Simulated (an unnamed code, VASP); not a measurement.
**One calculation of ZnCd3O4, two programs**

File INCAR:

```
PREC = Accurate ; ENCUT = 600
EDIFF = 1E-6 ; ISMEAR = 0
SIGMA = 0.1 ; LREAL = F
LASPH = T ; NELM = 100
ALGO = Normal ; ISIF = 3
LWAVE = F ; LCHARG = F
GGA = PE ; IBRION = 2
NSW = 100 ; EDIFFG = -0.01
```

KPOINTS

```
regular mesh
0
Gamma
  8 8 8
```

File POSCAR:

```
ZnCd3O4
1.0
    4.9963980571      0.0000000000      0.0000000000
    0.0000000000      4.9963980571      0.0000000000
    0.0000000000      0.0000000000      4.9963980571
Zn Cd O
1 3 4
Direct
    0.0000000000      0.0000000000      0.0000000000
    0.0000000000      0.5000000000      0.5000000000
    0.5000000000      0.0000000000      0.5000000000
    0.5000000000      0.5000000000      0.0000000000
    0.7678101472      0.7678101472      0.2321898528
    0.7678101472      0.2321898528      0.7678101472
    0.2321898528      0.7678101472      0.7678101472
    0.2321898528      0.2321898528      0.2321898528
```

Input for the unnamed code:

```yaml
crystal:
  lattice:
    - [4.9963980571, 0.0, 0.0]
    - [0.0, 4.9963980571, 0.0]
    - [0.0, 0.0, 4.9963980571]
  atoms:
    - { symbol: Zn, position: [0.0, 0.0, 0.0] }
    - { symbol: Cd, position: [0.0, 0.5, 0.5] }
    - { symbol: Cd, position: [0.5, 0.0, 0.5] }
    - { symbol: Cd, position: [0.5, 0.5, 0.0] }
    - { symbol: O, position: [0.7678101472, 0.7678101472, 0.2321898528] }
    - { symbol: O, position: [0.7678101472, 0.2321898528, 0.7678101472] }
    - { symbol: O, position: [0.2321898528, 0.7678101472, 0.7678101472] }
    - { symbol: O, position: [0.2321898528, 0.2321898528, 0.2321898528] }
basis:
  ecutwfc: 420
kpoints:
  mp_grid: { grid: [8, 8, 8] }
hamiltonian:
  xc: pbe
scf:
  occupations: { method: gaussian, width: 0.1 }
output:
  forces: true
  stress: true
  eigenvalues: true
relax:
  adjacent_minimum: "off"
  f_tol: 0.01
  max_steps: 80
  cell: { stress_tol: 0.05 }
```

Alike in both runs: task relaxation of cell and atoms; functional PBE; k mesh 8 × 8 × 8; occupations gaussian, width 0.1 eV; no spin polarisation.

|  | VASP | unnamed code |
| --- | --- | --- |
| version | VASP 6.6.1 | unnamed code |
| potentials or method | VASP PAW PBE potentials, release 64 (Zn, Cd, O) | scalar-relativistic, plane waves, PAW |
| plane-wave cutoff (eV) | 600 | 420 |
| valence electrons in the cell | 72 | 96 |

```csv
,VASP,unnamed code,unnamed code less VASP
"gap on the k mesh at the Fermi level, each at its own relaxed structure (eV)",none,none,-
relaxed volume (Å³/atom),15.75,15.61,-0.141
relaxed length of the cell vector where the two differ most in proportion (Å),5.014,4.999,-0.0150
```

A gap of «none» marks a metal or a gap that the smearing closes. VASP's potentials hold 72 valence electrons a cell and the unnamed code's 96, so a difference there can come from the potentials and not from the codes.

Time and hardware:

- unnamed code: 126 s of wall time on 1 thread of an Intel Xeon at 2.5 GHz (Skylake/Cascade Lake), started by `dft run input.yaml --threads 1 --pin off --max-ram 2560MiB --backend cpu --events-out ev --progress --plain --runs-dir out`.

Each run was timed once on a shared host, so it is rough. The unnamed code's time covers its whole relaxation, of 3 steps. The unnamed code was a development build. These times show the scale of the cost.
